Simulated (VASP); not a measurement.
Input of a VASP 6.6.1 run:

File INCAR:

```
PREC = Accurate
ENCUT = 520
EDIFF = 1E-6
ISMEAR = -1
SIGMA = 0.05
LREAL = False
LASPH = True
NELM = 100
ALGO = Normal
ISIF = 2
LWAVE = False
LCHARG = False
GGA = PE
NBANDS = 36
```

File KPOINTS:

```
Automatic mesh
0
Gamma
  7 7 7
```

POSCAR

```
Ge
1.0
    0.0000000000      2.9237146180      5.1829841015
    2.6651127723      0.0000000000      5.1829841015
    2.6651127723      2.9237146180      0.0000000000
Ge
4
Direct
    0.7264900000      0.2735100000      0.7264900000
    0.2735100000      0.7264900000      0.2735100000
    0.2181330000      0.2181330000      0.7818670000
    0.7818670000      0.7818670000      0.2181330000
```

Potentials or basis: VASP PAW PBE potentials, release 64 (Ge_d).

The run is started by

```sh
$ cat potpaw_PBE.64/Ge_d/POTCAR > POTCAR
$ mpirun -np 1 vasp_std > vasp.out
```

Task: What does it give for the pressure?

Result: -2.5 GPa.

Task: Estimate the largest force.

Result: 0.050 eV/Å.

Stress tensor (GPa, compression positive):
```
-3.04  0.00  0.00
 0.00 -2.06  0.00
 0.00  0.00 -2.26
```

Time and hardware: the PBE single point behind this (4 atoms in its input) took 5.8 min on one MPI rank of Intel Xeon 6975P-C. The host was shared, so the time is rough.
